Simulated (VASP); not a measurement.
# CaIrO3 (Pm-3m) in VASP: single point with LDA

Aim: the single point of CaIrO3 with LDA.

All numbers are computed with VASP 6.6.1; they aren't measurements. Logs are shortened: lines on timing, memory, paths and dates and some standing lists are left out, and cuts for length are marked.

### 1 The cell of the first run

The structure is cubic, space group Pm-3m (No. 221). The conventional cell has a = 3.856 Å, b = 3.856 Å, c = 3.856 Å, α = 90.00°, β = 90.00°, γ = 90.00°. Ir (site symmetry m-3m) has 6 O at 1.93 Å within 2.6 Å. Within 3.6 Å of Ca (site symmetry m-3m) lie 12 O at 2.73 Å and 8 Ir at 3.34 Å. Within 2.6 Å of O (site symmetry 4/mmm) lie 2 Ir at 1.93 Å.

### 2 Single point, LDA

POSCAR reads:

```
CaIrO3
1.0
    3.8559522300      0.0000000000      0.0000000000
    0.0000000000      3.8559522300      0.0000000000
    0.0000000000      0.0000000000      3.8559522300
Ir Ca O
1 1 3
Direct
    0.0000000000      0.0000000000      0.0000000000
    0.5000000000      0.5000000000      0.5000000000
    0.5000000000      0.0000000000      0.0000000000
    0.0000000000      0.5000000000      0.0000000000
    0.0000000000      0.0000000000      0.5000000000
```

INCAR.step1 reads:

```
  PREC = Accurate
  ENCUT = 520
  EDIFF = 1E-6
  ISMEAR = 0
  SIGMA = 0.0467
  LREAL = False
  LASPH = True
  NELM = 120
  ALGO = Normal
  ISIF = 2
  LWAVE = False
  LCHARG = True
  LMAXMIX = 4
  GGA = CA
  NBANDS = 26
  GGA_COMPAT = False
  NEDOS = 2001
  LORBIT = 11
```

KPOINTS.step1 reads:

```
regular mesh
0
Gamma
  9 9 9
```

INCAR.step2 reads:

```
  PREC = Accurate
  ENCUT = 520
  EDIFF = 1E-6
  ISMEAR = -5
  SIGMA = 0.0467
  LREAL = False
  LASPH = True
  NELM = 120
  ALGO = Normal
  ISIF = 2
  LWAVE = False
  LCHARG = False
  LMAXMIX = 4
  GGA = CA
  LORBIT = 11
  NBANDS = 26
  NEDOS = 2001
  ICHARG = 11
  GGA_COMPAT = False
```

KPOINTS.step2 reads:

```
regular mesh
0
Gamma
  14 14 14
```

Potentials or basis: VASP PAW LDA potentials, release 64 (Ir, Ca_sv, O).

On the command line:

```
> cat potpaw_LDA.64/Ir/POTCAR potpaw_LDA.64/Ca_sv/POTCAR potpaw_LDA.64/O/POTCAR > POTCAR
> cp INCAR.step1 INCAR
> cp KPOINTS.step1 KPOINTS
> mpirun -np 1 vasp_std > vasp.out
> cp INCAR.step2 INCAR
> cp KPOINTS.step2 KPOINTS
> mpirun -np 1 vasp_std > vasp.out
```

OUTCAR:

```text
PREC = Accurate
   ENCUT = 520
   EDIFF = 1E-6
   ISMEAR = -5
   LREAL = False
   LASPH = True
   NELM = 120
   ISIF = 2
   GGA = CA
   LORBIT = 11
   ICHARG = 11

 ion  position               nearest neighbor table
   1  0.000  0.000  0.000-   3 1.93   4 1.93   5 1.93   5 1.93   4 1.93   3 1.93
   2  0.500  0.500  0.500-
   3  0.500  0.000  0.000-   1 1.93   1 1.93
   4  0.000  0.500  0.000-   1 1.93   1 1.93
   5  0.000  0.000  0.500-   1 1.93   1 1.93

  LATTYP: Found a simple cubic cell.
 ALAT       =     3.8559522300

  Lattice vectors:

 A1 = (   3.8559522300,   0.0000000000,   0.0000000000)
 A2 = (   0.0000000000,   3.8559522300,   0.0000000000)
 A3 = (   0.0000000000,   0.0000000000,   3.8559522300)

Analysis of symmetry for initial positions (statically):
=====================================================================
 Subroutine PRICEL returns:
 Original cell was already a primitive cell.

 Routine SETGRP: Setting up the symmetry group for a
 simple cubic supercell.

 Subroutine GETGRP returns: Found 48 space group operations
 (whereof 48 operations were pure point group operations)
 out of a pool of 48 trial point group operations.

The static configuration has the point symmetry O_h .

Analysis of symmetry for dynamics (positions and initial velocities):
=====================================================================
 Subroutine PRICEL returns:
 Original cell was already a primitive cell.

 Routine SETGRP: Setting up the symmetry group for a
 simple cubic supercell.

 Subroutine GETGRP returns: Found 48 space group operations
 (whereof 48 operations were pure point group operations)
 out of a pool of 48 trial point group operations.

The dynamic configuration has the point symmetry O_h .

 Subroutine INISYM returns: Found 48 space group operations
 (whereof 48 operations are pure point group operations),
 and found     1 'primitive' translations

----------------------------------------------------------------------------------------

                                     Primitive cell

  volume of cell :      57.3317

  direct lattice vectors                    reciprocal lattice vectors
     3.855952230  0.000000000  0.000000000     0.259339312  0.000000000  0.000000000
     0.000000000  3.855952230  0.000000000     0.000000000  0.259339312  0.000000000
     0.000000000  0.000000000  3.855952230     0.000000000  0.000000000  0.259339312

  length of vectors
     3.855952230  3.855952230  3.855952230     0.259339312  0.259339312  0.259339312

  position of ions in fractional coordinates (direct lattice)
     0.000000000  0.000000000  0.000000000
     0.500000000  0.500000000  0.500000000
     0.500000000  0.000000000  0.000000000
     0.000000000  0.500000000  0.000000000
     0.000000000  0.000000000  0.500000000

  ion indices of the primitive-cell ions
   primitive index   ion index
                 1           1
                 2           2
                 3           3
                 4           4
                 5           5

----------------------------------------------------------------------------------------

 KPOINTS: regular mesh

Automatic generation of k-mesh.
 Grid dimensions read from file:
 generate k-points for:   14   14   14

 Generating k-lattice:

  Cartesian coordinates                     Fractional coordinates (reciprocal lattice)
     0.018524237  0.000000000  0.000000000     0.071428571  0.000000000  0.000000000
     0.000000000  0.018524237  0.000000000     0.000000000  0.071428571  0.000000000
     0.000000000  0.000000000  0.018524237     0.000000000  0.000000000  0.071428571

  Length of vectors
     0.018524237  0.018524237  0.018524237

  Shift w.r.t. Gamma in fractional coordinates (k-lattice)
     0.000000000  0.000000000  0.000000000

 TETIRR: Found   1360 inequivalent tetrahedra from    16464

 Subroutine IBZKPT returns following result:
 ===========================================

 Found    120 irreducible k-points:

 Following reciprocal coordinates:
            Coordinates               Weight
  0.000000  0.000000  0.000000      1.000000
  0.071429  0.000000  0.000000      6.000000
  0.142857  0.000000  0.000000      6.000000
  0.214286  0.000000  0.000000      6.000000
  0.285714  0.000000  0.000000      6.000000
  0.357143  0.000000  0.000000      6.000000
[... 16 lines left out ...]
  0.285714  0.214286  0.000000     24.000000
  0.357143  0.214286  0.000000     24.000000
 [... further k-points ...]
   k-points           NKPTS =    120   k-points in BZ     NKDIM =    120   number of bands    NBANDS=     26
   number of dos      NEDOS =   2001   number of ions     NIONS =      5
   total plane-waves  NPLWV =  27000
   dimension x,y,z NGX =    30 NGY =   30 NGZ =   30
   dimension x,y,z NGXF=    60 NGYF=   60 NGZF=   60
   ions per type =               1   1   3
   NGX,Y,Z   is equivalent  to a cutoff of  12.93, 12.93, 12.93 a.u.
   NGXF,Y,Z  is equivalent  to a cutoff of  25.87, 25.87, 25.87 a.u.
 SYSTEM =  unknown system
   PREC   = accura    normal or accurate (medium, high low for compatibility)
   ISTART =      0    job   : 0-new  1-cont  2-samecut
   ICHARG =     11    charge: 1-file 2-atom 10-const
   ISPIN  =      1    spin polarized calculation?
   LNONCOLLINEAR =      F non collinear calculations
   LSORBIT =      F    spin-orbit coupling
   LASPH  =      T    aspherical Exc in radial PAW
   ENCUT  =  520.0 eV  38.22 Ry    6.18 a.u.   7.17  7.17  7.17*2*pi/ulx,y,z
   NELM   =    120;   NELMIN=  2; NELMDL=  0     # of ELM steps
   EDIFF  = 0.1E-05   stopping-criterion for ELM
   LREAL  =      F    real-space projection
   EDIFFG = 0.1E-04   stopping-criterion for IOM
   NSW    =      0    number of steps for IOM
   IBRION =     -1    ionic relax: 0-MD 1-quasi-New 2-CG
   NFREE  =      0    steps in history (QN), initial steepest desc. (CG)
   ISIF   =      2    stress and relaxation
   ISYM   =      2    0-nonsym 1-usesym 2-fastsym
   POTIM  = 0.5000    time-step for ionic-motion
   TEBEG  =    0.0;   TEEND  =   0.0 temperature during run
   PSTRESS=    0.0 pullay stress
   NELECT =      37.0000    total number of electrons
   NUPDOWN=      -1.0000    fix difference up-down
   EMIN   =  10.00;   EMAX   =-10.00  energy-range for DOS
   EFERMI =   0.00;   METHOD = LEGACY
   ISMEAR =    -5;   SIGMA  =   0.05  broadening in eV -4-tet -1-fermi 0-gaus
   EFERMI_NEDOS =   21; number of points for ismear=-14 and -15
   IALGO  =     38    algorithm
   IMIX   =      4    mixing-type and parameters
     AMIX     =   0.40;   BMIX     =  1.00
     AMIX_MAG =   1.60;   BMIX_MAG =  1.00
  volume/ion in A,a.u.               =      11.47        77.38
  Fermi-wavevector in a.u.,A,eV,Ry     =   1.414742  2.673474 27.231973  2.001494
  Thomas-Fermi vector in A             =   2.536252
   LORBIT       =     11    0 simple, 1 ext, 2 COOP (PROOUT), +10 PAW based schemes
   GGA     = CA    functional components
   LHFCALC =     F    Hartree Fock is set to
   AEXX    =    0.0000 exact exchange contribution
   IVDW    =     0    specifies the selected vdW correction
   LEPSILON=     F    determine dielectric tensor
   LRPA    =     F    only Hartree local field effects (RPA)
 non-spin polarized calculation
 Fermi weights with tetrahedron method with Bloechl corrections
  energy-cutoff  :      520.00
  volume of cell :       57.33
 maximum number of plane-waves:      1568
 NGX is ok and might be reduce to    30

 number of electron      37.0000026 magnetization

 Free energy of the ion-electron system (eV)
  ---------------------------------------------------
  ext. energy  EPLUGINS =         0.00000000
  ---------------------------------------------------
  free energy    TOTEN  =       -37.06634565 eV

  energy without entropy =      -37.06634565  energy(sigma->0) =      -37.06634565

 E-fermi :   6.1996     XC(G=0): -12.0515

 val. band max:        6.1994187268   @ k =   0.3571   0.3571   0.3571
 cond. band min:       6.0820259338   @ k =   0.0000   0.0000   0.0000
 fundamental gap:     -0.1173927930
 Fermi energy:         6.1996187341

 k-point     1 :       0.0000    0.0000    0.0000
  band No.  band energies     occupation
      1     -34.3489      2.00000
      2     -15.6171      2.00000
      3     -15.6171      2.00000
      4     -15.6171      2.00000
      5     -14.2584      2.00000
      6     -13.0707      2.00000
[... 18 lines left out ...]
     25      10.7359      0.00000
     26      10.7359      0.00000

 k-point     2 :       0.0714    0.0000    0.0000
  band No.  band energies     occupation
      1     -34.3485      2.00000
      2     -15.6427      2.00000
      3     -15.6164      2.00000
      4     -15.6164      2.00000
      5     -14.2128      2.00000
      6     -13.0688      2.00000
[... 18 lines left out ...]
     25      10.7265      0.00000
     26      10.7732      0.00000

 k-point     3 :       0.1429    0.0000    0.0000
  band No.  band energies     occupation
      1     -34.3474      2.00000
      2     -15.7094      2.00000
      3     -15.6145      2.00000
      4     -15.6145      2.00000
      5     -14.0890      2.00000
      6     -13.0634      2.00000
[... 18 lines left out ...]
     25      10.8694      0.00000
     26      10.8774      0.00000

 k-point     4 :       0.2143    0.0000    0.0000
  band No.  band energies     occupation
      1     -34.3458      2.00000
      2     -15.7955      2.00000
      3     -15.6117      2.00000
      4     -15.6117      2.00000
      5     -13.9163      2.00000
      6     -13.0558      2.00000
[... 18 lines left out ...]
     25      10.6156      0.00000
     26      11.0268      0.00000

 k-point     5 :       0.2857    0.0000    0.0000
  band No.  band energies     occupation
      1     -34.3439      2.00000
      2     -15.8811      2.00000
      3     -15.6087      2.00000
      4     -15.6087      2.00000
      5     -13.7319      2.00000
      6     -13.0473      2.00000
[... 18 lines left out ...]
     25      10.9388      0.00000
     26      11.1902      0.00000

 k-point     6 :       0.3571    0.0000    0.0000
  band No.  band energies     occupation
      1     -34.3423      2.00000
      2     -15.9516      2.00000
      3     -15.6060      2.00000
      4     -15.6060      2.00000
      5     -13.5726      2.00000
      6     -13.0396      2.00000
[... 427 lines left out ...]
 k-point    21 :       0.5000    0.1429    0.0000
  band No.  band energies     occupation
      1     -34.3394      2.00000
      2     -15.9738      2.00000
      3     -15.6421      2.00000
      4     -15.6001      2.00000
      5     -13.3874      2.00000
      6     -12.9566      2.00000
[... 18 lines left out ...]
     25      11.1894      0.00000
     26      11.4707      0.00000

 k-point    22 :       0.2143    0.2143    0.0000
  band No.  band energies     occupation
      1     -34.3427      2.00000
      2     -15.8004      2.00000
      3     -15.6954      2.00000
      4     -15.6059      2.00000
      5     -13.6712      2.00000
      6     -12.9440      2.00000
[... 18 lines left out ...]
     25      10.8755      0.00000
     26      11.0172      0.00000

 k-point    23 :       0.2857    0.2143    0.0000
  band No.  band energies     occupation
      1     -34.3410      2.00000
      2     -15.8396      2.00000
      3     -15.7016      2.00000
      4     -15.6025      2.00000
      5     -13.5472      2.00000
      6     -12.8993      2.00000
[... 18 lines left out ...]
     25      10.8775      0.00000
     26      11.1612      0.00000

 k-point    24 :       0.3571    0.2143    0.0000
  band No.  band energies     occupation
      1     -34.3394      2.00000
      2     -15.8859      2.00000
      3     -15.6936      2.00000
      4     -15.5995      2.00000
      5     -13.4516      2.00000
      6     -12.8629      2.00000
[... 18 lines left out ...]
     25      10.9077      0.00000
     26      11.3238      0.00000

 [... further k-points ...]

------------------------ aborting loop because EDIFF is reached ----------------------------------------

  FORCE on cell =-STRESS in cart. coord.  units (eV):
  Direction    XX          YY          ZZ          XY          YZ          ZX
  --------------------------------------------------------------------------------------
  -------------------------------------------------------------------------------------
  Total        1.0687624      1.0687624      1.0687624     -0.0000000     -0.0000000      0.0000000
  in kB       29.8673597     29.8673597     29.8673597     -0.0000000     -0.0000000      0.0000000
  external PRESSURE =      29.8673597 kB  Pullay stress =       0.0000000 kB

 VOLUME and BASIS-vectors are now :
 -----------------------------------------------------------------------------
  energy-cutoff  :      520.00
  volume of cell :       57.33
      direct lattice vectors                 reciprocal lattice vectors
     3.855952230  0.000000000  0.000000000     0.259339312  0.000000000  0.000000000
     0.000000000  3.855952230  0.000000000     0.000000000  0.259339312  0.000000000
     0.000000000  0.000000000  3.855952230     0.000000000  0.000000000  0.259339312

 POSITION                                       TOTAL-FORCE (eV/Angst)
 -----------------------------------------------------------------------------------
      0.00000      0.00000      0.00000         0.000000      0.000000      0.000000
      1.92798      1.92798      1.92798         0.000000      0.000000      0.000000
      1.92798      0.00000      0.00000         0.000000      0.000000      0.000000
      0.00000      1.92798      0.00000         0.000000      0.000000      0.000000
      0.00000      0.00000      1.92798         0.000000      0.000000      0.000000
 -----------------------------------------------------------------------------------
    total drift:                                0.000000     -0.000000      0.000000

  FREE ENERGIE OF THE ION-ELECTRON SYSTEM (eV)
  ---------------------------------------------------
  free  energy   TOTEN  =       -37.0663456513 eV

  energy  without entropy=      -37.0663456513  energy(sigma->0) =      -37.06634565

 total charge

# of ion       s       p       d       tot
------------------------------------------
    1        0.653   0.980   7.013   8.646
    2        2.012   5.832   0.213   8.056
    3        1.533   3.503   0.000   5.036
    4        1.533   3.503   0.000   5.036
    5        1.533   3.503   0.000   5.036
--------------------------------------------------
tot          7.264  17.321   7.226  31.811
```

Wall time 2.6 min (1 thread of Intel Xeon (Emerald Rapids), shared host); peak memory 0.29 GiB.

Results:

```
Valence electrons inside the program's atomic spheres : Ir 8.65; Ca 8.06; O 5.04
```

Caveat: spin-orbit coupling is left out, which moves the levels of the heavy elements; an odd number of electrons without spin polarisation forces a metal; a magnetic or distorted state may lie lower.
